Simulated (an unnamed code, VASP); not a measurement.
## Hf: VASP beside the unnamed code

INCAR

```
ALGO = Normal
EDIFF = 1E-7
EDIFFG = -0.02
ENCUT = 600
GGA = RP
IBRION = 2
ISIF = 3
ISMEAR = -1
IVDW = 12
LASPH = True
LCHARG = False
LREAL = False
LWAVE = False
NELM = 80
NSW = 80
PREC = Accurate
SIGMA = 0.05
```

Contents of KPOINTS:

```
k-points
0
Gamma
  10 10 5
```

Contents of POSCAR:

```
Hf
1.0
    3.1967000000      0.0000000000      0.0000000000
   -1.5983500000      2.7684234083      0.0000000000
    0.0000000000      0.0000000000      5.0578000000
Hf
2
Direct
    0.6666666667      0.3333333333      0.7500000000
    0.3333333333      0.6666666667      0.2500000000
```

Contents of input.yaml:

```yaml
crystal:
  lattice:
    - [3.1967, 0.0, 0.0]
    - [-1.59835, 2.7684234083, 0.0]
    - [0.0, 0.0, 5.0578]
  atoms:
    - { symbol: Hf, position: [0.6666666667, 0.3333333333, 0.75] }
    - { symbol: Hf, position: [0.3333333333, 0.6666666667, 0.25] }
kpoints:
  mp_grid: { grid: [10, 10, 5] }
scf:
  occupations: { method: fermi_dirac, width: 0.05 }
hamiltonian:
  xc: rpbe
  dispersion: d3bj
  pseudopotentials: { kind: all_electron, lapw: { basis_error: 0.001 } }
output:
  forces: true
  stress: true
relax:
  f_tol: 0.02
  max_steps: 60
  cell: {}
```

Alike in both runs: task relaxation of cell and atoms; functional RPBE; dispersion D3(BJ); k mesh 10 × 10 × 5; occupations fermi-dirac, width 0.05 eV; no spin polarisation.

|  | VASP | unnamed code |
| --- | --- | --- |
| version | VASP 6.6.1 | unnamed code |
| potentials or method | VASP PAW PBE potentials, release 64 (Hf_pv), cutoff 600 eV | all-electron LAPW, scalar-relativistic |

```csv
,VASP,unnamed code,unnamed code less VASP
relaxed volume (Å³/atom),18.02,18.11,+0.088
relaxed cell length with the largest relative difference (Å),4.740,4.750,+0.0091
```

VASP's potentials were made for PBE, not for RPBE. The unnamed code ran all-electron here, and VASP with PAW potentials.

Spin-orbit coupling is off throughout. Noted on VASP's run: the volume moved by over 15 %. Noted on the unnamed code's run: the volume moved by over 15 %.

Run times:

- unnamed code: 62 s of wall time on 1 thread of an Arm Neoverse V1, started by `dft run input.yaml --threads 1 --pin off --max-ram 3072MiB --backend cpu --events-out ev --progress --plain --runs-dir out`.

Each time is that of a single run on a shared host, so it is rough. The unnamed code's time covers its whole relaxation, of 6 steps. The unnamed code was a development build.
